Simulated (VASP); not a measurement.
# AlNi (P4/mmm) in VASP: a series of runs

AlNi is run at these levels: PBE; tasks: single point, relaxation of cell and atoms.

Everything below comes from runs of VASP 6.6.1. Logs are shortened: lines on timing, memory, paths and dates and some standing lists are left out, and cuts for length are marked.

**1. The cell of the first run**

The structure is tetragonal, space group P4/mmm (No. 123). The conventional cell has a = 2.811 Å, b = 2.811 Å, c = 3.142 Å, α = 90.00°, β = 90.00°, γ = 90.00°. Within 2.1 Å of Al (site symmetry 4/mmm) lie 2 Ni at 1.57 Å. Ni (site symmetry 4/mmm) has 2 Al at 1.57 Å within 2.1 Å.

The cell was generated, and may not be a known phase.

**2. Single point, PBE, collinear spin, ferromagnetic start**

Input file INCAR:

```
SYSTEM = AlNi
  PREC = Accurate
  ENCUT = 520
  EDIFF = 1E-7
  ISMEAR = 0
  SIGMA = 0.1
  LREAL = .False.
  LASPH = .True.
  NELM = 150
  ALGO = Fast
  ISIF = 2
  LWAVE = .False.
  LCHARG = .False.
  ISPIN = 2
  MAGMOM = 0 2
  LORBIT = 11
  LMAXMIX = 4
  GGA = PE
  NBANDS = 18
```

Input file KPOINTS:

```
Automatic mesh
0
Gamma
  6 6 6
  0 0 0
```

Input file POSCAR:

```
AlNi
1.0
    2.8113975100      0.0000000000      0.0000000000
    0.0000000000      2.8113975100      0.0000000000
    0.0000000000      0.0000000000      3.1416997200
Al Ni
1 1
Direct
    0.0000000000      0.0000000000      0.5000000000
    0.0000000000      0.0000000000      0.0000000000
```

Potentials or basis: VASP PAW PBE potentials, release 64 (Al, Ni).

The run is started by

```
> cat potpaw_PBE.64/Al/POTCAR potpaw_PBE.64/Ni/POTCAR > POTCAR
> mpirun -np 1 vasp_std > vasp.out
```

OUTCAR:

```text
SYSTEM = AlNi
   PREC = Accurate
   ENCUT = 520
   EDIFF = 1E-7
   ISMEAR = 0
   LREAL = .False.
   LASPH = .True.
   NELM = 150
   ISIF = 2
   ISPIN = 2
   LORBIT = 11
   GGA = PE

 ion  position               nearest neighbor table
   1  0.000  0.000  0.500-   2 1.57   2 1.57   2 3.22   2 3.22   2 3.22   2 3.22   2 3.22   2 3.22
                             2 3.22   2 3.22
   2  0.000  0.000  0.000-   1 1.57   1 1.57   1 3.22   1 3.22   1 3.22   1 3.22   1 3.22   1 3.22
                             1 3.22   1 3.22

 -----------------------------------------------------------------------------
|                                                                             |
|           W    W    AA    RRRRR   N    N  II  N    N   GGGG   !!!           |
|           W    W   A  A   R    R  NN   N  II  NN   N  G    G  !!!           |
|           W    W  A    A  R    R  N N  N  II  N N  N  G       !!!           |
|           W WW W  AAAAAA  RRRRR   N  N N  II  N  N N  G  GGG   !            |
|           WW  WW  A    A  R   R   N   NN  II  N   NN  G    G                |
|           W    W  A    A  R    R  N    N  II  N    N   GGGG   !!!           |
|                                                                             |
|     The distance between some ions is very small. Please check the          |
|     nearest-neighbor list in the OUTCAR file.                               |
|     I HOPE YOU KNOW WHAT YOU ARE DOING!                                     |
|                                                                             |
 -----------------------------------------------------------------------------

  LATTYP: Found a simple tetragonal cell.
 ALAT       =     2.8113975100
 C/A-ratio  =     1.1174868402

  Lattice vectors:

 A1 = (   2.8113975100,   0.0000000000,   0.0000000000)
 A2 = (   0.0000000000,   2.8113975100,   0.0000000000)
 A3 = (   0.0000000000,   0.0000000000,   3.1416997200)

Analysis of symmetry for initial positions (statically):
=====================================================================
 Subroutine PRICEL returns:
 Original cell was already a primitive cell.

 Routine SETGRP: Setting up the symmetry group for a
 simple tetragonal supercell.

 Subroutine GETGRP returns: Found 16 space group operations
 (whereof 16 operations were pure point group operations)
 out of a pool of 16 trial point group operations.

The static configuration has the point symmetry D_4h.

Analysis of symmetry for dynamics (positions and initial velocities):
=====================================================================
 Subroutine PRICEL returns:
 Original cell was already a primitive cell.

 Routine SETGRP: Setting up the symmetry group for a
 simple tetragonal supercell.

 Subroutine GETGRP returns: Found 16 space group operations
 (whereof 16 operations were pure point group operations)
 out of a pool of 16 trial point group operations.

The dynamic configuration has the point symmetry D_4h.

Analysis of structural, dynamic, and magnetic symmetry:
=====================================================================
 Subroutine PRICEL returns:
 Original cell was already a primitive cell.

 Routine SETGRP: Setting up the symmetry group for a
 simple tetragonal supercell.

 Subroutine GETGRP returns: Found 16 space group operations
 (whereof 16 operations were pure point group operations)
 out of a pool of 16 trial point group operations.

The overall configuration has the point symmetry D_4h.

 Subroutine INISYM returns: Found 16 space group operations
 (whereof 16 operations are pure point group operations),
 and found     1 'primitive' translations

----------------------------------------------------------------------------------------

                                     Primitive cell

  volume of cell :      24.8319

  direct lattice vectors                    reciprocal lattice vectors
     2.811397510  0.000000000  0.000000000     0.355694987  0.000000000  0.000000000
     0.000000000  2.811397510  0.000000000     0.000000000  0.355694987  0.000000000
     0.000000000  0.000000000  3.141699720     0.000000000  0.000000000  0.318299038

  length of vectors
     2.811397510  2.811397510  3.141699720     0.355694987  0.355694987  0.318299038

[... 37 lines left out ...]
  0.000000  0.000000  0.000000      1.000000
  0.166667  0.000000  0.000000      4.000000
  0.333333  0.000000  0.000000      4.000000
  0.500000  0.000000  0.000000      2.000000
  0.166667  0.166667  0.000000      4.000000
  0.333333  0.166667  0.000000      8.000000
[... 16 lines left out ...]
  0.333333  0.000000  0.333333      8.000000
  0.500000  0.000000  0.333333      4.000000
 [... further k-points ...]
   k-points           NKPTS =     40   k-points in BZ     NKDIM =     40   number of bands    NBANDS=     18
   number of dos      NEDOS =    301   number of ions     NIONS =      2
   total plane-waves  NPLWV =  13824
   dimension x,y,z NGX =    24 NGY =   24 NGZ =   24
   dimension x,y,z NGXF=    48 NGYF=   48 NGZF=   48
   ions per type =               1   1
   NGX,Y,Z   is equivalent  to a cutoff of  14.19, 14.19, 12.70 a.u.
   NGXF,Y,Z  is equivalent  to a cutoff of  28.38, 28.38, 25.40 a.u.
 SYSTEM =  AlNi
   PREC   = accura    normal or accurate (medium, high low for compatibility)
   ISTART =      0    job   : 0-new  1-cont  2-samecut
   ICHARG =      2    charge: 1-file 2-atom 10-const
   ISPIN  =      2    spin polarized calculation?
   LNONCOLLINEAR =      F non collinear calculations
   LSORBIT =      F    spin-orbit coupling
   LASPH  =      T    aspherical Exc in radial PAW
   ENCUT  =  520.0 eV  38.22 Ry    6.18 a.u.   5.23  5.23  5.84*2*pi/ulx,y,z
   NELM   =    150;   NELMIN=  2; NELMDL= -5     # of ELM steps
   EDIFF  = 0.1E-06   stopping-criterion for ELM
   LREAL  =      F    real-space projection
   EDIFFG = 0.1E-05   stopping-criterion for IOM
   NSW    =      0    number of steps for IOM
   IBRION =     -1    ionic relax: 0-MD 1-quasi-New 2-CG
   NFREE  =      0    steps in history (QN), initial steepest desc. (CG)
   ISIF   =      2    stress and relaxation
   ISYM   =      2    0-nonsym 1-usesym 2-fastsym
   POTIM  = 0.5000    time-step for ionic-motion
   TEBEG  =    0.0;   TEEND  =   0.0 temperature during run
   PSTRESS=    0.0 pullay stress
   NELECT =      13.0000    total number of electrons
   NUPDOWN=      -1.0000    fix difference up-down
   EMIN   =  10.00;   EMAX   =-10.00  energy-range for DOS
   EFERMI =   0.00;   METHOD = LEGACY
   ISMEAR =     0;   SIGMA  =   0.10  broadening in eV -4-tet -1-fermi 0-gaus
   EFERMI_NEDOS =   21; number of points for ismear=-14 and -15
   IALGO  =     68    algorithm
   IMIX   =      4    mixing-type and parameters
     AMIX     =   0.40;   BMIX     =  1.00
     AMIX_MAG =   1.60;   BMIX_MAG =  1.00
  volume/ion in A,a.u.               =      12.42        83.79
  Fermi-wavevector in a.u.,A,eV,Ry     =   1.319430  2.493360 23.686307  1.740894
  Thomas-Fermi vector in A             =   2.449328
   LORBIT       =     11    0 simple, 1 ext, 2 COOP (PROOUT), +10 PAW based schemes
   GGA     = PE    functional components
   LHFCALC =     F    Hartree Fock is set to
   AEXX    =    0.0000 exact exchange contribution
   IVDW    =     0    specifies the selected vdW correction
   LEPSILON=     F    determine dielectric tensor
   LRPA    =     F    only Hartree local field effects (RPA)
 spin polarized calculation
 RMM-DIIS sequential band-by-band and
 Gauss-broadening in eV      SIGMA  =   0.10
  energy-cutoff  :      520.00
  volume of cell :       24.83
 maximum number of plane-waves:       688
 NGX is ok and might be reduce to    24

 number of electron      12.9999992 magnetization      -0.0000223

 number of electron      12.9999992 magnetization       0.0000049

 Free energy of the ion-electron system (eV)
  ---------------------------------------------------
  ext. energy  EPLUGINS =         0.00000000
  ---------------------------------------------------
  free energy    TOTEN  =         1.54667813 eV

  energy without entropy =        1.55134038  energy(sigma->0) =        1.54900926

 E-fermi :   9.1908     XC(G=0): -11.4788

 val. band max:        9.1768983954   @ k =   0.3333   0.1667   0.3333
 cond. band min:       9.3404368470   @ k =   0.3333   0.0000   0.0000
 fundamental gap:      0.1635384516
 Fermi energy:         9.1908248035

 spin component 1

 k-point     1 :       0.0000    0.0000    0.0000
  band No.  band energies     occupation
      1      -1.0652      1.00000
      2       3.9379      1.00000
      3       5.1693      1.00000
      4       5.1693      1.00000
      5       5.7824      1.00000
      6       7.6293      1.00000
[... 493 lines left out ...]
     17      31.2835      0.00000
     18      31.3604      0.00000

 [... further k-points ...]

 spin component 2

 k-point     1 :       0.0000    0.0000    0.0000
  band No.  band energies     occupation
      1      -1.0652      1.00000
      2       3.9379      1.00000
      3       5.1693      1.00000
      4       5.1693      1.00000
      5       5.7824      1.00000
      6       7.6293      1.00000
[... 493 lines left out ...]
     17      31.2818      0.00000
     18      31.3591      0.00000

 [... further k-points ...]

------------------------ aborting loop because EDIFF is reached ----------------------------------------

  FORCE on cell =-STRESS in cart. coord.  units (eV):
  Direction    XX          YY          ZZ          XY          YZ          ZX
  --------------------------------------------------------------------------------------
  -------------------------------------------------------------------------------------
  Total       -2.0391768     -2.0391768     63.4277628      0.0000000     -0.0000000      0.0000000
  in kB     -131.5698199   -131.5698199   4092.4255841      0.0000000     -0.0000000      0.0000000
  external PRESSURE =    1276.4286481 kB  Pullay stress =       0.0000000 kB

 VOLUME and BASIS-vectors are now :
 -----------------------------------------------------------------------------
  energy-cutoff  :      520.00
  volume of cell :       24.83
      direct lattice vectors                 reciprocal lattice vectors
     2.811397510  0.000000000  0.000000000     0.355694987  0.000000000  0.000000000
     0.000000000  2.811397510  0.000000000     0.000000000  0.355694987  0.000000000
     0.000000000  0.000000000  3.141699720     0.000000000  0.000000000  0.318299038

 POSITION                                       TOTAL-FORCE (eV/Angst)
 -----------------------------------------------------------------------------------
      0.00000      0.00000      1.57085         0.000000      0.000000      0.000000
      0.00000      0.00000      0.00000         0.000000      0.000000      0.000000
 -----------------------------------------------------------------------------------
    total drift:                                0.000000     -0.000000     -0.000000

  FREE ENERGIE OF THE ION-ELECTRON SYSTEM (eV)
  ---------------------------------------------------
  free  energy   TOTEN  =         1.5466781287 eV

  energy  without entropy=        1.5513403840  energy(sigma->0) =        1.54900926

 total charge

# of ion       s       p       d       tot
------------------------------------------
    1        0.614   0.563   0.000   1.177
    2        0.627   0.505   9.053  10.185
--------------------------------------------------
tot          1.241   1.068   9.053  11.362

 magnetization (x)

# of ion       s       p       d       tot
------------------------------------------
    1        0.000   0.000   0.000   0.000
    2        0.000   0.000  -0.000   0.000
--------------------------------------------------
tot          0.000   0.000  -0.000   0.000
```

Wall time 32 s (1 thread of Intel Xeon Platinum 8488C (Sapphire Rapids), shared host); peak memory 0.16 GiB.

What came out:

```yaml
Free_energy: 1.5467 eV
Pressure: 127.6 GPa
Net_moment: 0.00 μB per cell
Valence_electrons_inside_the_program's_atomic_spheres: Al 1.18; Ni 10.19
```

Levels at points of the mesh, in eV from the Fermi level:
Spin up:
| k point | band 4 | band 5 | band 6 | band 7 | band 8 | band 9 | band 10 | band 11 |
| --- | --- | --- | --- | --- | --- | --- | --- | --- |
| (0.00, 0.00, 0.00) | -4.02 | -3.41 | -1.56 | 3.51 | 6.89 | 6.89 | 6.90 | 8.64 |
| (0.50, 0.00, 0.00) | -4.38 | -3.95 | -2.10 | -0.92 | 6.81 | 9.93 | 10.40 | 11.29 |
| (0.50, 0.50, 0.00) | -3.73 | -1.99 | -1.99 | -1.21 | 1.89 | 4.04 | 10.38 | 13.82 |
| (0.00, 0.00, 0.50) | -4.07 | -4.07 | -3.08 | -1.51 | 8.15 | 11.08 | 11.08 | 11.67 |
| (0.50, 0.00, 0.50) | -3.28 | -2.79 | -1.97 | -0.47 | 0.78 | 1.59 | 13.73 | 14.04 |
| (0.50, 0.50, 0.50) | -3.08 | -1.18 | 2.59 | 2.59 | 2.93 | 4.01 | 4.02 | 4.02 |
Spin down:
```
           k point  band 3  band 4  band 5  band 6  band 7  band 8  band 9  band 10  band 11  band 12
(0.00, 0.00, 0.00)   -4.02   -4.02   -3.41   -1.56    3.51    6.89    6.89     6.90     8.64    15.32
(0.50, 0.00, 0.00)   -4.86   -4.38   -3.95   -2.10   -0.92    6.81    9.93    10.40    11.29    12.08
(0.50, 0.50, 0.00)   -4.68   -3.73   -1.99   -1.99   -1.21    1.89    4.04    10.38    13.82    13.82
(0.00, 0.00, 0.50)   -4.44   -4.07   -4.07   -3.08   -1.51    8.15   11.08    11.08    11.67    11.67
(0.50, 0.00, 0.50)   -3.92   -3.28   -2.79   -1.97   -0.47    0.78    1.59    13.73    14.04    14.80
(0.50, 0.50, 0.50)   -4.27   -3.08   -1.18    2.59    2.59    2.93    4.01     4.02     4.02     5.19
```

Caveat: the k points lie up to 0.37 Å⁻¹ apart; atoms lie so close that the PAW spheres overlap strongly, which falsifies energies and pressures; the moments typed at the start vanished in this run.

(Part 1 of 2 ends here.)
